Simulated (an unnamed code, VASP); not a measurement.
## One calculation of Sc4Ta, two programs

The input INCAR:

```
ALGO = Normal ; EDIFF = 1E-6
EDIFFG = -0.04 ; ENCUT = 600
GGA = PE ; IBRION = 2
ISIF = 3 ; ISMEAR = 0
LASPH = T ; LCHARG = F
LREAL = F ; LWAVE = F
NELM = 60 ; NSW = 90
PREC = Accurate ; SIGMA = 0.1
```

File KPOINTS:

```
k-points
0
Gamma
  4 4 4
```

POSCAR

```
Sc4Ta
1.0
   -2.8492312000      2.8492312000      2.8492312000
    2.8492312000     -2.8492312000      2.8492312000
    2.8492312000      2.8492312000     -2.8492312000
Sc Ta
4 1
Direct
    0.0000000000      0.0000000000      0.5000000000
    0.0000000000      0.5000000000      0.0000000000
    0.5000000000      0.0000000000      0.0000000000
    0.5000000000      0.5000000000      0.5000000000
    0.0000000000      0.0000000000      0.0000000000
```

Input for the unnamed code:

```yaml
crystal:
  lattice:
    - [-2.8492312, 2.8492312, 2.8492312]
    - [2.8492312, -2.8492312, 2.8492312]
    - [2.8492312, 2.8492312, -2.8492312]
  atoms:
    - { symbol: Sc, position: [0.0, 0.0, 0.5] }
    - { symbol: Sc, position: [0.0, 0.5, 0.0] }
    - { symbol: Sc, position: [0.5, 0.0, 0.0] }
    - { symbol: Sc, position: [0.5, 0.5, 0.5] }
    - { symbol: Ta, position: [0.0, 0.0, 0.0] }
basis:
  ecutwfc: 420
kpoints:
  mp_grid: { grid: [4, 4, 4] }
hamiltonian:
  xc: pbe
scf:
  occupations: { method: gaussian, width: 0.1 }
  lower_state_search: "off"
output:
  forces: true
  stress: true
  eigenvalues: true
relax:
  adjacent_minimum: "off"
  f_tol: 0.04
  max_steps: 70
  cell: { stress_tol: 0.4 }
```

Change from the starting cell: species swapped into the CrGa4 type (Im-3m, No. 229).

Alike in both runs: task relaxation of cell and atoms; functional PBE; k mesh 4 × 4 × 4; occupations gaussian, width 0.1 eV; no spin polarisation.

|  | VASP | unnamed code |
| --- | --- | --- |
| version | VASP 6.6.1 | unnamed code |
| potentials or method | VASP PAW PBE potentials, release 64 (Sc_sv, Ta_pv), cutoff 600 eV | scalar-relativistic, plane waves, PAW |
| valence electrons in the cell | 55 | 57 |

VASP gave:

```
gap on the k mesh at the Fermi level, each at its own relaxed structure (eV) : none
relaxed volume (Å³/atom)                                                     : 27.62
relaxed cell length with the largest relative difference (Å)                 : 5.640
```

Estimate the unnamed code's values.

gap on the k mesh at the Fermi level, each at its own relaxed structure (eV): none; relaxed volume (Å³/atom): 27.55; relaxed cell length with the largest relative difference (Å): 5.635.

A gap of «none» marks a metal or a gap that the smearing closes. VASP's potentials hold 55 valence electrons a cell and the unnamed code's 57, so a difference there can come from the potentials and not from the codes.

The k mesh is coarse, so the values compare programs but aren't converged. Neither program's run includes spin-orbit coupling. Noted on VASP's run: the volume moved by over 15 %.

How long it took:

- unnamed code: 15 s of wall time on 1 thread of an Arm Neoverse V2, started by `dft run input.yaml --threads 1 --pin off --max-ram 2560MiB --backend cpu --events-out ev --progress --plain --runs-dir out`.

Each run was timed once on a shared host, so it is rough. The unnamed code's time covers its whole relaxation, of 8 steps. The unnamed code was a development build. These times show the scale of the cost.
